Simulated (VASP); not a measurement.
# WS2 in VASP: single point with PBEsol+D4

Aim: the single point of WS2 with PBEsol+D4.

Program: VASP 6.6.1. These are calculated values, not measurements. Logs are shortened: lines on timing, memory, paths and dates and some standing lists are left out, and cuts for length are marked.

### Step 1. The cell of the first run

The cell holds a slab with vacuum, 3 atoms: a = 3.128 Å, b = 3.128 Å, c = 24.460 Å, α = 90.00°, β = 90.00°, γ = 120.00°.

### Step 2. Single point, PBEsol+D4

Input file INCAR:

```
PREC     = Accurate       # precision mode
ENCUT    = 400            # plane-wave cutoff, eV
EDIFF    = 1E-6           # SCF threshold, eV
ISMEAR   = 0              # smearing method
SIGMA    = 0.04           # smearing width, eV
LREAL    = F              # projectors in reciprocal space
LASPH    = T              # aspherical terms in the spheres
NELM     = 120            # most SCF steps
ALGO     = Normal         # electronic algorithm
ISIF     = 2              # what is computed and relaxed
LWAVE    = F              # write WAVECAR
LCHARG   = F              # write CHGCAR
LDIPOL   = T            
IDIPOL   = 3            
DIPOL    = 0.5 0.5 0.635
GGA      = PS             # functional
IVDW     = 13             # dispersion correction
NBANDS   = 20             # bands
GGA_COMPAT= F            
NELMDL   = -8
```

Input file KPOINTS:

```
regular mesh
0
Gamma
  12 12 1
```

Input file POSCAR:

```
WS2
1.0
    3.1279532773      0.0000000000      0.0000000000
   -1.5639766387      2.7088869999      0.0000000000
    0.0000000000      0.0000000000     24.4600000000
S W
2 1
Direct
    0.6666666667      0.3333333333      0.5712342613
    0.6666666667      0.3333333333      0.6996848878
    0.3333333333      0.6666666667      0.6354385508
```

Potentials or basis: VASP PAW PBE potentials, release 64 (S, W_sv).

Command:

```console
$ cat potpaw_PBE.64/S/POTCAR potpaw_PBE.64/W_sv/POTCAR > POTCAR
$ mpirun -np 1 vasp_std > vasp.out
```

OUTCAR:

```text
PREC = Accurate
   ENCUT = 400
   EDIFF = 1E-6
   ISMEAR = 0
   LREAL = F
   LASPH = T
   NELM = 120
   ISIF = 2
   GGA = PS
   IVDW = 13
   NELMDL = -8

 ion  position               nearest neighbor table
   1  0.667  0.333  0.571-   3 2.39   3 2.39   3 2.39
   2  0.667  0.333  0.700-   3 2.39   3 2.39   3 2.39
   3  0.333  0.667  0.635-   1 2.39   1 2.39   1 2.39   2 2.39   2 2.39   2 2.39

  LATTYP: Found a hexagonal cell.
 ALAT       =     3.1279532773
 C/A-ratio  =     7.8198098985

  Lattice vectors:

 A1 = (   3.1279532773,   0.0000000000,   0.0000000000)
 A2 = (  -1.5639766387,   2.7088869999,   0.0000000000)
 A3 = (   0.0000000000,   0.0000000000,  24.4600000000)

Analysis of symmetry for initial positions (statically):
=====================================================================
 Subroutine PRICEL returns:
 Original cell was already a primitive cell.

 Routine SETGRP: Setting up the symmetry group for a
 hexagonal supercell.

 Subroutine GETGRP returns: Found  6 space group operations
 (whereof  6 operations were pure point group operations)
 out of a pool of 24 trial point group operations.

The static configuration has the point symmetry C_3v.

Analysis of symmetry for dynamics (positions and initial velocities):
=====================================================================
 Subroutine PRICEL returns:
 Original cell was already a primitive cell.

 Routine SETGRP: Setting up the symmetry group for a
 hexagonal supercell.

 Subroutine GETGRP returns: Found  6 space group operations
 (whereof  6 operations were pure point group operations)
 out of a pool of 24 trial point group operations.

The dynamic configuration has the point symmetry C_3v.

 Subroutine INISYM returns: Found  6 space group operations
 (whereof  6 operations are pure point group operations),
 and found     1 'primitive' translations

----------------------------------------------------------------------------------------

                                     Primitive cell

  volume of cell :     207.2562

  direct lattice vectors                    reciprocal lattice vectors
     3.127953277  0.000000000  0.000000000     0.319697870  0.184577651  0.000000000
    -1.563976639  2.708887000  0.000000000     0.000000000  0.369155303  0.000000000
     0.000000000  0.000000000 24.460000000     0.000000000  0.000000000  0.040883074

  length of vectors
     3.127953277  3.127953277 24.460000000     0.369155303  0.369155303  0.040883074

  position of ions in fractional coordinates (direct lattice)
     0.666666667  0.333333333  0.571234261
     0.666666667  0.333333333  0.699684888
     0.333333333  0.666666667  0.635438551

  ion indices of the primitive-cell ions
   primitive index   ion index
                 1           1
                 2           2
                 3           3

----------------------------------------------------------------------------------------

 KPOINTS: regular mesh

Automatic generation of k-mesh.
 Grid dimensions read from file:
 generate k-points for:   12   12    1

 Generating k-lattice:

  Cartesian coordinates                     Fractional coordinates (reciprocal lattice)
     0.026641489  0.015381471  0.000000000     0.083333333  0.000000000  0.000000000
     0.000000000  0.030762942  0.000000000     0.000000000  0.083333333  0.000000000
     0.000000000  0.000000000  0.040883074     0.000000000  0.000000000  1.000000000

  Length of vectors
     0.030762942  0.030762942  0.040883074

  Shift w.r.t. Gamma in fractional coordinates (k-lattice)
     0.000000000  0.000000000  0.000000000

 Subroutine IBZKPT returns following result:
 ===========================================

 Found     19 irreducible k-points:

 Following reciprocal coordinates:
            Coordinates               Weight
  0.000000  0.000000  0.000000      1.000000
  0.083333  0.000000  0.000000      6.000000
  0.166667 -0.000000  0.000000      6.000000
  0.250000 -0.000000  0.000000      6.000000
  0.333333  0.000000  0.000000      6.000000
  0.416667 -0.000000  0.000000      6.000000
[... 11 lines left out ...]
  0.333333  0.250000  0.000000     12.000000
  0.333333  0.333333  0.000000      2.000000
   k-points           NKPTS =     19   k-points in BZ     NKDIM =     19   number of bands    NBANDS=     20
   number of dos      NEDOS =    301   number of ions     NIONS =      3
   total plane-waves  NPLWV =  64000
   dimension x,y,z NGX =    20 NGY =   20 NGZ =  160
   dimension x,y,z NGXF=    40 NGYF=   40 NGZF=  320
   ions per type =               2   1
   NGX,Y,Z   is equivalent  to a cutoff of  10.63, 10.63, 10.87 a.u.
   NGXF,Y,Z  is equivalent  to a cutoff of  21.26, 21.26, 21.75 a.u.
 SYSTEM =  unknown system
   PREC   = accura    normal or accurate (medium, high low for compatibility)
   ISTART =      0    job   : 0-new  1-cont  2-samecut
   ICHARG =      2    charge: 1-file 2-atom 10-const
   ISPIN  =      1    spin polarized calculation?
   LNONCOLLINEAR =      F non collinear calculations
   LSORBIT =      F    spin-orbit coupling
   LASPH  =      T    aspherical Exc in radial PAW
   ENCUT  =  400.0 eV  29.40 Ry    5.42 a.u.   5.10  5.10 39.89*2*pi/ulx,y,z
   NELM   =    120;   NELMIN=  2; NELMDL= -8     # of ELM steps
   EDIFF  = 0.1E-05   stopping-criterion for ELM
   LREAL  =      F    real-space projection
[... 7 lines left out ...]
   TEBEG  =    0.0;   TEEND  =   0.0 temperature during run
   PSTRESS=    0.0 pullay stress
   NELECT =      26.0000    total number of electrons
   NUPDOWN=      -1.0000    fix difference up-down
   EMIN   =  10.00;   EMAX   =-10.00  energy-range for DOS
   EFERMI =   0.00;   METHOD = LEGACY
   ISMEAR =     0;   SIGMA  =   0.04  broadening in eV -4-tet -1-fermi 0-gaus
   EFERMI_NEDOS =   21; number of points for ismear=-14 and -15
   IALGO  =     38    algorithm
   IMIX   =      4    mixing-type and parameters
     AMIX     =   0.40;   BMIX     =  1.00
     AMIX_MAG =   1.60;   BMIX_MAG =  1.00
  volume/ion in A,a.u.               =      69.09       466.21
  Fermi-wavevector in a.u.,A,eV,Ry     =   0.819527  1.548682  9.138012  0.671625
  Thomas-Fermi vector in A             =   1.930348
   LORBIT       =      0    0 simple, 1 ext, 2 COOP (PROOUT), +10 PAW based schemes
   GGA     = PS    functional components
   LHFCALC =     F    Hartree Fock is set to
   AEXX    =    0.0000 exact exchange contribution
   IVDW    =    13    specifies the selected vdW correction
   LEPSILON=     F    determine dielectric tensor
   LRPA    =     F    only Hartree local field effects (RPA)
 non-spin polarized calculation
 Gauss-broadening in eV      SIGMA  =   0.04
  energy-cutoff  :      400.00
  volume of cell :      207.26
 maximum number of plane-waves:      3795
   NGX = 11   NGY = 11   NGZ = 79

 dipolmoment           0.000000      0.000000      0.000008 electrons x Angstroem

 number of electron      26.0000006 magnetization

 dipolmoment           0.000000      0.000000     -0.000028 electrons x Angstroem

 Free energy of the ion-electron system (eV)
  ---------------------------------------------------
  ext. energy  EPLUGINS =         0.00000000
  ---------------------------------------------------
  free energy    TOTEN  =       -25.24381679 eV

  energy without entropy =      -25.24381679  energy(sigma->0) =      -25.24381679

 E-fermi :  -2.3067     XC(G=0):  -3.2240

 val. band max:       -2.4940667087   @ k =   0.3333   0.3333   0.0000
 cond. band min:      -0.4952849375   @ k =   0.1667   0.1667   0.0000
 fundamental gap:      1.9987817712
 Fermi energy:        -2.3067022917

 k-point     1 :       0.0000    0.0000    0.0000
  band No.  band energies     occupation
      1     -76.3773      2.00000
      2     -40.6708      2.00000
      3     -40.4547      2.00000
      4     -40.4547      2.00000
      5     -17.4513      2.00000
      6     -15.7554      2.00000
[... 12 lines left out ...]
     19       2.9004      0.00000
     20       3.1872      0.00000

 k-point     2 :       0.0833    0.0000    0.0000
  band No.  band energies     occupation
      1     -76.3758      2.00000
      2     -40.6658      2.00000
      3     -40.4825      2.00000
      4     -40.4611      2.00000
      5     -17.3274      2.00000
      6     -15.7092      2.00000
[... 12 lines left out ...]
     19       3.0436      0.00000
     20       3.4723      0.00000

 k-point     3 :       0.1667   -0.0000    0.0000
  band No.  band energies     occupation
      1     -76.3718      2.00000
      2     -40.6520      2.00000
      3     -40.5578      2.00000
      4     -40.4785      2.00000
      5     -16.9741      2.00000
      6     -15.5777      2.00000
[... 12 lines left out ...]
     19       3.4599      0.00000
     20       3.9494      0.00000

 k-point     4 :       0.2500   -0.0000    0.0000
  band No.  band energies     occupation
      1     -76.3664      2.00000
      2     -40.6591      2.00000
      3     -40.6331      2.00000
      4     -40.5023      2.00000
      5     -16.4469      2.00000
      6     -15.3836      2.00000
[... 12 lines left out ...]
     19       4.1014      0.00000
     20       4.6075      0.00000

 k-point     5 :       0.3333    0.0000    0.0000
  band No.  band energies     occupation
      1     -76.3610      2.00000
      2     -40.7588      2.00000
      3     -40.6141      2.00000
      4     -40.5260      2.00000
      5     -15.8452      2.00000
      6     -15.1688      2.00000
[... 12 lines left out ...]
     19       4.7574      0.00000
     20       4.9659      0.00000
[... 238 lines left out ...]
      6     -14.8374      2.00000
[... 12 lines left out ...]
     19       6.2419      0.00000
     20       6.8190      0.00000

 k-point    17 :       0.2500    0.2500    0.0000
  band No.  band energies     occupation
      1     -76.3555      2.00000
      2     -40.7829      2.00000
      3     -40.6264      2.00000
      4     -40.5951      2.00000
      5     -15.1540      2.00000
      6     -14.8961      2.00000
[... 12 lines left out ...]
     19       5.6426      0.00000
     20       6.0754      0.00000

 k-point    18 :       0.3333    0.2500    0.0000
  band No.  band energies     occupation
      1     -76.3535      2.00000
      2     -40.7876      2.00000
      3     -40.6670      2.00000
      4     -40.5881      2.00000
      5     -14.8649      2.00000
      6     -14.7824      2.00000
[... 12 lines left out ...]
     19       5.3737      0.00000
     20       6.7082      0.00000

 k-point    19 :       0.3333    0.3333    0.0000
  band No.  band energies     occupation
      1     -76.3528      2.00000
      2     -40.7553      2.00000
      3     -40.7161      2.00000
      4     -40.5856      2.00000
      5     -14.7596      2.00000
      6     -14.7336      2.00000
[... 12 lines left out ...]
     19       4.7584      0.00000
     20       6.8871      0.00000

------------------------ aborting loop because EDIFF is reached ----------------------------------------

 vacuum level on the upper side and lower side of the slab       (xc-potential included)        -0.009        -0.008

  DFT-D4 for vdW energy calculation

  Edisp (eV):   -0.52613

  FORCE on cell =-STRESS in cart. coord.  units (eV):
  Direction    XX          YY          ZZ          XY          YZ          ZX
  --------------------------------------------------------------------------------------
  -------------------------------------------------------------------------------------
  Total       0.13561     0.13561     0.06785    -0.00000     0.00000     0.00000
  in kB       1.04831     1.04831     0.52448    -0.00000     0.00000     0.00000
  external pressure =        0.87 kB  Pullay stress =        0.00 kB

 VOLUME and BASIS-vectors are now :
 -----------------------------------------------------------------------------
  energy-cutoff  :      400.00
  volume of cell :      207.26
      direct lattice vectors                 reciprocal lattice vectors
     3.127953277  0.000000000  0.000000000     0.319697870  0.184577651  0.000000000
    -1.563976639  2.708887000  0.000000000     0.000000000  0.369155303  0.000000000
     0.000000000  0.000000000 24.460000000     0.000000000  0.000000000  0.040883074

 POSITION                                       TOTAL-FORCE (eV/Angst)
 -----------------------------------------------------------------------------------
      1.56398      0.90296     13.97239         0.000000     -0.000000     -0.036244
      1.56398      0.90296     17.11429        -0.000000      0.000000      0.018867
     -0.00000      1.80592     15.54283         0.000000     -0.000000      0.017377
 -----------------------------------------------------------------------------------
    total drift:                                0.000001     -0.000000      0.000778

  FREE ENERGIE OF THE ION-ELECTRON SYSTEM (eV)
  ---------------------------------------------------
  free  energy   TOTEN  =       -25.7699483140 eV

  energy  without entropy=      -25.7699483140  energy(sigma->0) =      -25.76994831

 vacuum level on the upper side and lower side of the slab         3.182         3.182
```

Run time: 82 s. Hardware: 1 thread of Intel Xeon 8481C, shared host; peak memory 0.25 GiB.

Results:

```yaml
Free_energy: -25.7699 eV
Largest_force: 0.036 eV/Å
Band_gap_on_the_k_mesh: 2.00 eV (least direct gap 2.02 eV)
Dispersion_energy_per_atom: -0.175 eV
```

Forces on the atoms (eV/Å):
```
S    0.000  0.000 -0.036
S    0.000  0.000  0.019
W    0.000  0.000  0.017
```

Caveat: the PAW data sets were made with another functional, which shifts forces and pressure a little; spin-orbit coupling is left out, which moves the levels of the heavy elements.
